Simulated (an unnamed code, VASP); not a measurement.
## Two plane-wave programs on CsH

The input INCAR:

```
SYSTEM = CsH
  PREC = Accurate
  ENCUT = 520
  EDIFF = 1E-7
  ISMEAR = -1
  SIGMA = 0.02
  LREAL = .FALSE.
  LASPH = .TRUE.
  NELM = 100
  ALGO = Normal
  ISIF = 2
  LWAVE = .FALSE.
  LCHARG = .FALSE.
  LDIPOL = .TRUE.
  IDIPOL = 3
  DIPOL = 0.5 0.5 0.500
  GGA = PS
  NBANDS = 18
```

File KPOINTS:

```
Automatic mesh
0
G
  7 5 1
  0 0 0
```

Contents of POSCAR:

```
CsH
1.0
    4.4196356466      0.0000000000      0.0000000000
    0.0000000000      6.2503086722      0.0000000000
    0.0000000000      0.0000000000     18.2098000000
Cs H
2 2
Direct
    0.2500000000      0.0000000000      0.4393233912
    0.7500000000      0.5000000000      0.5606766088
    0.2500000000      0.5000000000      0.4393233912
    0.7500000000      0.0000000000      0.5606766088
```

Input for the unnamed code:

```yaml
crystal:
  lattice:
    - [4.4196356466, 0.0, 0.0]
    - [0.0, 6.2503086722, 0.0]
    - [0.0, 0.0, 18.2098]
  atoms:
    - { symbol: Cs, position: [0.25, 0.0, 0.4393233912] }
    - { symbol: H, position: [0.25, 0.5, 0.4393233912] }
    - { symbol: Cs, position: [0.75, 0.5, 0.5606766088] }
    - { symbol: H, position: [0.75, 0.0, 0.5606766088] }
kpoints:
  mp_grid: { grid: [7, 5, 1] }
scf:
  occupations: { method: fermi_dirac, width: 0.02 }
hamiltonian:
  xc: pbesol
  pseudopotentials: { kind: paw }
output:
  forces: true
  stress: true
  eigenvalues: true
  populations: true
efield:
  axis: 3
  amplitude: 0
  dipole_correction: true
```

Alike in both runs: task single point; functional PBEsol; k mesh 7 × 5 × 1; occupations fermi-dirac, width 0.02 eV; no spin polarisation.

```csv
,VASP,unnamed code
version,VASP 6.6.1,unnamed code
potentials or method,"VASP PAW PBE potentials, release 64 (Cs_sv, H)","PAW with the unnamed code's default frozen-core files, scalar-relativistic"
plane-wave cutoff (eV),520,420
valence electrons in the cell,20,20
```

|  | VASP | unnamed code | unnamed code less VASP |
| --- | --- | --- | --- |
| gap on the k mesh at the Fermi level (eV) | 2.34 | 2.35 | +0.006 |
| rms of the force components (eV/Å) | 0.143 | 0.144 | +0.0015 |

VASP's potentials were made for PBE, not for PBEsol. With one functional, cell and mesh, what is left measures potentials, basis and numerics.

Spin-orbit coupling is off throughout.

Time and hardware:

- unnamed code: 3.5 s of wall time on 2 threads of an Intel Xeon 6975P-C (Granite Rapids), started by `dft run input.yaml --threads 2 --pin off --max-ram 4096MiB --backend cpu --events-out ev --progress --plain --runs-dir out`.

Each time is that of a single run on a shared host, so it is rough. A run may also have computed things that aren't shown. The unnamed code was a development build.
